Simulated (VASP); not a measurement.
Write the native input for VASP 6.6.1 that does the following.

```
Task                   : single point
Functional             : PBE
Potentials or basis    : VASP PAW PBE potentials, release 64 (In_d, Te, O)
Cutoff                 : 520 eV
k mesh                 : 2 × 2 × 2
Occupations            : gaussian, width 0.15 eV
Spin                   : no spin polarisation
Dipole correction      : no
Further INCAR settings : ALGO = Normal; EDIFF = 1e-07; NBANDS = 55
```

The structure of In2Te2O lies in POSCAR:

```
In2Te2O
1.0
    6.2475885124     -3.7266981025      0.0000000000
    6.2475885124      3.7266981025      0.0000000000
    0.0000000000      0.0000000000      6.9637642107
In Te O
4 4 2
Direct
    0.3119762945     -0.0284366706      0.2243239535
    1.0284366706      0.6880237055      0.2243239535
   -0.0284366706      0.3119762945      0.7243239535
    0.6880237055      1.0284366706      0.7243239535
   -0.0605483083      0.3580813315      0.3114338504
    0.6419186685      1.0605483083      0.3114338504
    1.0605483083      0.6419186685      0.8114338504
    0.3580813315     -0.0605483083      0.8114338504
    0.2619388531      0.7380611469      0.3254843922
    0.7380611469      0.2619388531      0.8254843922
```

These files were run (other wordings do the same):

INCAR

```
SYSTEM = In2Te2O
PREC = Accurate ; ENCUT = 520
EDIFF = 1E-7 ; ISMEAR = 0
SIGMA = 0.15 ; LREAL = .False.
LASPH = .True. ; NELM = 60
ALGO = Normal ; ISIF = 2
LWAVE = .False. ; LCHARG = .False.
GGA = PE ; NBANDS = 55
```

KPOINTS

```
Automatic mesh
0
Gamma
  2 2 2
  0 0 0
```

Potentials or basis: VASP PAW PBE potentials, release 64 (In_d, Te, O).

Launch:

```console
$ cat potpaw_PBE.64/In_d/POTCAR potpaw_PBE.64/Te/POTCAR potpaw_PBE.64/O/POTCAR > POTCAR
$ mpirun -np 1 vasp_std > vasp.out
```

Results of the run:

* Pressure: 0.3 GPa
* Largest force: 0.097 eV/Å
* Band gap on the k mesh: 1.19 eV (least direct gap 1.23 eV)

Caveat: the k points lie up to 0.49 Å⁻¹ apart; spin-orbit coupling is left out, which moves the levels of the heavy elements.

Wall time 6.6 min on 1 thread of Intel Xeon 8259CL, on a shared host, peak memory 0.43 GiB.
